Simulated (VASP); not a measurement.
# Yb3InC (Pm-3m) in VASP: notebook

Runs on Yb3InC. Level: revPBE. Tasks: relaxation of cell and atoms.

All numbers are computed with VASP 6.6.1; they aren't measurements. Logs are shortened: lines on timing, memory, paths and dates and some standing lists are left out, and cuts for length are marked.

### 1 The cell of the first run

The structure is cubic, space group Pm-3m (No. 221). Conventional cell: a = 5.063 Å, b = 5.063 Å, c = 5.063 Å, α = 90.00°, β = 90.00°, γ = 90.00°. Within 3.3 Å of Yb (site symmetry 4/mmm) lie 2 C at 2.53 Å. In (site symmetry m-3m) has 12 Yb at 3.58 Å and 8 C at 4.38 Å within 4.7 Å. Within 3.3 Å of C (site symmetry m-3m) lie 6 Yb at 2.53 Å.

### 2 Relaxation of cell and atoms, revPBE, target pressure 5 GPa, at which the enthalpy is minimised

INCAR

```
SYSTEM = Yb3InC
ALGO     = Normal         ! electronic algorithm
EDIFF    = 1E-7           ! SCF threshold, eV
EDIFFG   = -0.1           ! ionic threshold
ENCUT    = 600            ! plane-wave cutoff, eV
GGA      = RE             ! functional
IBRION   = 2              ! ionic algorithm
ISIF     = 3              ! what is computed and relaxed
ISMEAR   = 0              ! smearing method
LASPH    = .TRUE.         ! aspherical terms in the spheres
LCHARG   = .FALSE.        ! write CHGCAR
LREAL    = .FALSE.        ! projectors in reciprocal space
LWAVE    = .FALSE.        ! write WAVECAR
NELM     = 60             ! most SCF steps
NSW      = 80             ! ionic steps
PREC     = Accurate       ! precision mode
PSTRESS  = 50.0         
SIGMA    = 0.01           ! smearing width, eV
```

KPOINTS

```
k-points
0
G
  3 3 3
  0 0 0
```

POSCAR

```
Yb3InC
1.0
    5.0632470000      0.0000000000      0.0000000000
    0.0000000000      5.0632470000      0.0000000000
    0.0000000000      0.0000000000      5.0632470000
Yb In C
3 1 1
Direct
    0.5000000000      0.0000000000      0.5000000000
    0.5000000000      0.5000000000      0.0000000000
    0.0000000000      0.5000000000      0.5000000000
    0.0000000000      0.0000000000      0.0000000000
    0.5000000000      0.5000000000      0.5000000000
```

Potentials or basis: VASP PAW PBE potentials, release 64 (Yb, In_d, C).

On the command line:

```sh
$ cat potpaw_PBE.64/Yb/POTCAR potpaw_PBE.64/In_d/POTCAR potpaw_PBE.64/C/POTCAR > POTCAR
$ mpirun -np 1 vasp_std > vasp.out
```

OUTCAR:

```text
SYSTEM = Yb3InC
   EDIFF = 1E-7
   EDIFFG = -0.1
   ENCUT = 600
   GGA = RE
   IBRION = 2
   ISIF = 3
   ISMEAR = 0
   LASPH = .TRUE.
   LREAL = .FALSE.
   NELM = 60
   NSW = 80
   PREC = Accurate
   PSTRESS = 50.0

 ion  position               nearest neighbor table
   1  0.500  0.000  0.500-   5 2.53   5 2.53   4 3.58   2 3.58   2 3.58   4 3.58   2 3.58   3 3.58
                             3 3.58   2 3.58   3 3.58   4 3.58   4 3.58   3 3.58
   2  0.500  0.500  0.000-   5 2.53   5 2.53   4 3.58   1 3.58   1 3.58   3 3.58   3 3.58   1 3.58
                             4 3.58   1 3.58   3 3.58   4 3.58   3 3.58   4 3.58
   3  0.000  0.500  0.500-   5 2.53   5 2.53   4 3.58   1 3.58   2 3.58   4 3.58   1 3.58   4 3.58
                             4 3.58   1 3.58   2 3.58   2 3.58   2 3.58   1 3.58
   4  0.000  0.000  0.000-   1 3.58   2 3.58   3 3.58   1 3.58   3 3.58   2 3.58   3 3.58   3 3.58
                             1 3.58   2 3.58   1 3.58   2 3.58
   5  0.500  0.500  0.500-   1 2.53   2 2.53   3 2.53   2 2.53   1 2.53   3 2.53

  LATTYP: Found a simple cubic cell.
 ALAT       =     5.0632470000

  Lattice vectors:

 A1 = (   5.0632470000,   0.0000000000,   0.0000000000)
 A2 = (   0.0000000000,   5.0632470000,   0.0000000000)
 A3 = (   0.0000000000,   0.0000000000,   5.0632470000)

Analysis of symmetry for initial positions (statically):
=====================================================================
 Subroutine PRICEL returns:
 Original cell was already a primitive cell.

 Routine SETGRP: Setting up the symmetry group for a
 simple cubic supercell.

 Subroutine GETGRP returns: Found 48 space group operations
 (whereof 48 operations were pure point group operations)
 out of a pool of 48 trial point group operations.

The static configuration has the point symmetry O_h .

Analysis of symmetry for dynamics (positions and initial velocities):
=====================================================================
 Subroutine PRICEL returns:
 Original cell was already a primitive cell.

 Routine SETGRP: Setting up the symmetry group for a
 simple cubic supercell.

 Subroutine GETGRP returns: Found 48 space group operations
 (whereof 48 operations were pure point group operations)
 out of a pool of 48 trial point group operations.

The dynamic configuration has the point symmetry O_h .

 Subroutine INISYM returns: Found 48 space group operations
 (whereof 48 operations are pure point group operations),
 and found     1 'primitive' translations

----------------------------------------------------------------------------------------

                                     Primitive cell

  volume of cell :     129.8038

  direct lattice vectors                    reciprocal lattice vectors
     5.063247000  0.000000000  0.000000000     0.197501722  0.000000000  0.000000000
     0.000000000  5.063247000  0.000000000     0.000000000  0.197501722  0.000000000
     0.000000000  0.000000000  5.063247000     0.000000000  0.000000000  0.197501722

  length of vectors
     5.063247000  5.063247000  5.063247000     0.197501722  0.197501722  0.197501722

  position of ions in fractional coordinates (direct lattice)
     0.500000000  0.000000000  0.500000000
     0.500000000  0.500000000  0.000000000
     0.000000000  0.500000000  0.500000000
     0.000000000  0.000000000  0.000000000
     0.500000000  0.500000000  0.500000000

  ion indices of the primitive-cell ions
   primitive index   ion index
                 1           1
                 2           2
                 3           3
                 4           4
                 5           5

----------------------------------------------------------------------------------------

 KPOINTS: k-points

Automatic generation of k-mesh.
 Grid dimensions read from file:
 generate k-points for:    3    3    3

 Generating k-lattice:

  Cartesian coordinates                     Fractional coordinates (reciprocal lattice)
     0.065833907  0.000000000  0.000000000     0.333333333  0.000000000  0.000000000
     0.000000000  0.065833907  0.000000000     0.000000000  0.333333333  0.000000000
     0.000000000  0.000000000  0.065833907     0.000000000  0.000000000  0.333333333

  Length of vectors
     0.065833907  0.065833907  0.065833907

  Shift w.r.t. Gamma in fractional coordinates (k-lattice)
     0.000000000  0.000000000  0.000000000

 Subroutine IBZKPT returns following result:
 ===========================================

 Found      4 irreducible k-points:

 Following reciprocal coordinates:
            Coordinates               Weight
  0.000000  0.000000  0.000000      1.000000
  0.333333  0.000000  0.000000      6.000000
  0.333333  0.333333  0.000000     12.000000
  0.333333  0.333333  0.333333      8.000000
   k-points           NKPTS =      4   k-points in BZ     NKDIM =      4   number of bands    NBANDS=     53
   number of dos      NEDOS =    301   number of ions     NIONS =      5
   total plane-waves  NPLWV =  64000
   dimension x,y,z NGX =    40 NGY =   40 NGZ =   40
   dimension x,y,z NGXF=    80 NGYF=   80 NGZF=   80
   ions per type =               3   1   1
   NGX,Y,Z   is equivalent  to a cutoff of  13.13, 13.13, 13.13 a.u.
   NGXF,Y,Z  is equivalent  to a cutoff of  26.27, 26.27, 26.27 a.u.
 SYSTEM =  Yb3InC
   PREC   = accura    normal or accurate (medium, high low for compatibility)
   ISTART =      0    job   : 0-new  1-cont  2-samecut
   ICHARG =      2    charge: 1-file 2-atom 10-const
   ISPIN  =      1    spin polarized calculation?
   LNONCOLLINEAR =      F non collinear calculations
   LSORBIT =      F    spin-orbit coupling
   LASPH  =      T    aspherical Exc in radial PAW
   ENCUT  =  600.0 eV  44.10 Ry    6.64 a.u.  10.11 10.11 10.11*2*pi/ulx,y,z
   NELM   =     60;   NELMIN=  2; NELMDL= -5     # of ELM steps
   EDIFF  = 0.1E-06   stopping-criterion for ELM
   LREAL  =      F    real-space projection
   EDIFFG = -.1E+00   stopping-criterion for IOM
   NSW    =     80    number of steps for IOM
   IBRION =      2    ionic relax: 0-MD 1-quasi-New 2-CG
   NFREE  =      1    steps in history (QN), initial steepest desc. (CG)
   ISIF   =      3    stress and relaxation
   ISYM   =      2    0-nonsym 1-usesym 2-fastsym
   POTIM  = 0.5000    time-step for ionic-motion
   TEBEG  =    0.0;   TEEND  =   0.0 temperature during run
   PSTRESS=   50.0 pullay stress
   NELECT =      89.0000    total number of electrons
   NUPDOWN=      -1.0000    fix difference up-down
   EMIN   =  10.00;   EMAX   =-10.00  energy-range for DOS
   EFERMI =   0.00;   METHOD = LEGACY
   ISMEAR =     0;   SIGMA  =   0.01  broadening in eV -4-tet -1-fermi 0-gaus
   EFERMI_NEDOS =   21; number of points for ismear=-14 and -15
   IALGO  =     38    algorithm
   IMIX   =      4    mixing-type and parameters
     AMIX     =   0.40;   BMIX     =  1.00
     AMIX_MAG =   1.60;   BMIX_MAG =  1.00
  volume/ion in A,a.u.               =      25.96       175.19
  Fermi-wavevector in a.u.,A,eV,Ry     =   1.443585  2.727980 28.353696  2.083938
  Thomas-Fermi vector in A             =   2.561976
   LORBIT       =      0    0 simple, 1 ext, 2 COOP (PROOUT), +10 PAW based schemes
   GGA     = RE    functional components
   LHFCALC =     F    Hartree Fock is set to
   AEXX    =    0.0000 exact exchange contribution
   IVDW    =     0    specifies the selected vdW correction
   LEPSILON=     F    determine dielectric tensor
   LRPA    =     F    only Hartree local field effects (RPA)
 conjugate gradient relaxation of ions
 non-spin polarized calculation
 Gauss-broadening in eV      SIGMA  =   0.01
  energy-cutoff  :      600.00
  volume of cell :      129.80
 maximum number of plane-waves:      4385
   NGX = 21   NGY = 21   NGZ = 21

--------------------------------------- Ionic step        1  -------------------------------------------

 number of electron      89.0000077 magnetization

 Free energy of the ion-electron system (eV)
  ---------------------------------------------------
  ext. energy  EPLUGINS =         0.00000000
  ---------------------------------------------------
  free energy    TOTEN  =       -21.84825220 eV

  energy without entropy =      -21.84670393  energy(sigma->0) =      -21.84747806

 E-fermi :   2.8759     XC(G=0):  -9.9821

 val. band max:        2.8596401758   @ k =   0.3333   0.0000   0.0000
 cond. band min:       2.8836729053   @ k =   0.3333   0.3333   0.0000
 fundamental gap:      0.0240327295
 Fermi energy:         2.8758974216

 k-point     1 :       0.0000    0.0000    0.0000
  band No.  band energies     occupation
      1     -48.5870      2.00000
      2     -48.5607      2.00000
      3     -48.5607      2.00000
      4     -21.0132      2.00000
      5     -21.0132      2.00000
      6     -21.0132      2.00000
[... 294 lines left out ...]
--------------------------------------- Ionic step        3  -------------------------------------------

 number of electron      89.0000017 magnetization

------------------------ aborting loop EDIFF was not reached (unconverged)  ----------------------------

  FORCE on cell =-STRESS in cart. coord.  units (eV):
  Direction    XX          YY          ZZ          XY          YZ          ZX
  --------------------------------------------------------------------------------------
  -------------------------------------------------------------------------------------
  Total        4.2127051      4.2127051      4.2127051      0.0000000      0.0000000     -0.0000000
  in kB       60.2679215     60.2679215     60.2679215      0.0000000      0.0000000     -0.0000000
  external PRESSURE =      10.2679215 kB  Pullay stress =      50.0000000 kB
[... 69 lines left out ...]
--------------------------------------- Ionic step        5  -------------------------------------------

 number of electron      89.0000005 magnetization

------------------------ aborting loop EDIFF was not reached (unconverged)  ----------------------------

  FORCE on cell =-STRESS in cart. coord.  units (eV):
  Direction    XX          YY          ZZ          XY          YZ          ZX
  --------------------------------------------------------------------------------------
  -------------------------------------------------------------------------------------
  Total        5.3077662      5.3077662      5.3077662     -0.0000000     -0.0000000      0.0000000
  in kB       75.3313432     75.3313432     75.3313432     -0.0000000     -0.0000000      0.0000000
  external PRESSURE =      25.3313432 kB  Pullay stress =      50.0000000 kB
[... 110 lines left out ...]
--------------------------------------- Ionic step        8  -------------------------------------------

 number of electron      89.0000003 magnetization

 Free energy of the ion-electron system (eV)
  ---------------------------------------------------
  ext. energy  EPLUGINS =         0.00000000
  ---------------------------------------------------
  free energy    TOTEN  =       -21.77429370 eV

  energy without entropy =      -21.77224041  energy(sigma->0) =      -21.77326705

 E-fermi :   3.5811     XC(G=0): -10.6579

 val. band max:        3.5766081976   @ k =   0.3333   0.0000   0.0000
 cond. band min:       3.5905266145   @ k =   0.3333   0.3333   0.0000
 fundamental gap:      0.0139184169
 Fermi energy:         3.5810662673

 k-point     1 :       0.0000    0.0000    0.0000
  band No.  band energies     occupation
      1     -47.7544      2.00000
      2     -47.7046      2.00000
      3     -47.7046      2.00000
      4     -20.2591      2.00000
      5     -20.2591      2.00000
      6     -20.2591      2.00000
[... 249 lines left out ...]
  energy  without entropy=      -21.7722404054  energy(sigma->0) =      -21.77326705

  enthalpy is  TOTEN    =       -18.2467848634 eV   P V=        3.5275088401

 reached required accuracy - stopping structural energy minimisation
```

Run time: 26 min. Hardware: 1 thread of Intel Xeon 6975P-C (Granite Rapids), shared host; peak memory 0.28 GiB.

Results:

| Property | Result |
| --- | --- |
| Free energy | -21.7743 eV |
| Relaxed volume | 22.61 Å³/atom |
| Relaxed cell | a = 4.835 Å, b = 4.835 Å, c = 4.835 Å, α = 90.00°, β = 90.00°, γ = 90.00° |
| Space group after relaxing (to 0.05 Å) | Pm-3m (No. 221) |
| Energy change on relaxing (the enthalpy is what falls) | +14.8 meV/atom |
| Ionic steps | 8 |
| Pressure after relaxing | 4.4 GPa |

Step by step:
```
step  energy change (eV)  largest force (eV/Å)  pressure (GPa)  volume (Å³)
   1              0.0000                0.0000           -2.02       129.80
   2              0.1928                0.0000            6.59       109.58
   3              0.1048                0.0000            6.03       111.99
   4              0.0514                0.0000            3.87       113.90
   5              0.0779                0.0000            7.53       112.89
   6              0.0593                0.0000            4.10       113.58
   7              0.0685                0.0000            4.15       113.24
   8              0.0740                0.0000            4.35       113.03
```

Final structure:
```xyz
5
Lattice="4.8351 0.0000 0.0000 0.0000 4.8351 0.0000 0.0000 0.0000 4.8351" Properties=species:S:1:pos:R:3 pbc="T T T"
Yb    2.4175    4.8351    2.4175
Yb    2.4175    2.4175    0.0000
Yb    4.8351    2.4175    2.4175
In    0.0000    0.0000    0.0000
C     2.4175    2.4175    2.4175
```

Caveat: the k points lie up to 0.43 Å⁻¹ apart in the final cell; the cell is relaxed towards a set pressure, so the enthalpy falls and the energy may rise; the PAW data sets were made with another functional, which shifts forces and pressure a little; spin-orbit coupling is left out, which moves the levels of the heavy elements; without U or exact exchange the f levels are misplaced, which can close gaps and shift moments and volumes. Spin polarisation is off, so any magnetic state and its effect on volume and gap are missing.

### 3 Relaxation of cell and atoms, revPBE, target pressure 10 GPa, at which the enthalpy is minimised

INCAR

```
ALGO = Normal ; EDIFF = 1E-6
EDIFFG = -0.1 ; ENCUT = 600
GGA = RE ; IBRION = 2
ISIF = 3 ; ISMEAR = 0
LASPH = True ; LCHARG = False
LREAL = False ; LWAVE = False
NELM = 60 ; NSW = 80
PREC = Accurate ; PSTRESS = 100.0
SIGMA = 0.01
```

KPOINTS

```
k-points
0
Gamma
  3 3 3
```

POSCAR is that of step 2.

Potentials or basis: VASP PAW PBE potentials, release 64 (Yb, In_d, C).

On the command line:

```sh
$ cat potpaw_PBE.64/Yb/POTCAR potpaw_PBE.64/In_d/POTCAR potpaw_PBE.64/C/POTCAR > POTCAR
$ mpirun -np 1 vasp_std > vasp.out
```

It took 16 min on 1 thread of Intel Xeon 6975P-C (Granite Rapids), shared host; peak memory 0.27 GiB.

Results (log left out):

```yaml
Free_energy: -21.3593 eV
Relaxed_volume: 20.83 Å³/atom
Relaxed_cell: a = 4.705 Å, b = 4.705 Å, c = 4.705 Å, α = 90.00°, β = 90.00°, γ = 90.00°
Space_group_after_relaxing_to_0.05_Å: Pm-3m (No. 221)
Energy_change_on_relaxing_the_enthalpy_is_what_falls: +97.8 meV/atom
Ionic_steps: 6
Pressure_after_relaxing: 10.6 GPa
```

The path:
```
step  energy change (eV)  largest force (eV/Å)  pressure (GPa)  volume (Å³)
   1              0.0000                0.0000           -2.02       129.80
   2              1.1965                0.0000           19.16        96.55
   3              0.4168                0.0000            1.49       105.25
   4              0.7522                0.0000           13.72       100.81
   5              0.5672                0.0000           13.65       103.07
   6              0.4890                0.0000           10.60       104.15
```

Final structure:
```xyz
5
Lattice="4.7050 0.0000 0.0000 0.0000 4.7050 0.0000 0.0000 0.0000 4.7050" Properties=species:S:1:pos:R:3 pbc="T T T"
Yb    2.3525    0.0000    2.3525
Yb    2.3525    2.3525    0.0000
Yb    0.0000    2.3525    2.3525
In    0.0000    0.0000    0.0000
C     2.3525    2.3525    2.3525
```

Levels at points of the mesh, in eV from the Fermi level:
```tsv
k point	band 41	band 42	band 43	band 44	band 45	band 46
(0.00, 0.00, 0.00)	-0.09	-0.09	0.36	0.36	0.36	0.81
```

Caveat: the k points lie up to 0.45 Å⁻¹ apart in the final cell; the cell is relaxed towards a set pressure, so the enthalpy falls and the energy may rise; the volume moved by over 15 % at a fixed basis, so the end points are rough; the PAW data sets were made with another functional, which shifts forces and pressure a little; spin-orbit coupling is left out, which moves the levels of the heavy elements; without U or exact exchange the f levels are misplaced, which can close gaps and shift moments and volumes. Spin polarisation is off, so any magnetic state and its effect on volume and gap are missing.

(Part 1 of 2 ends here.)
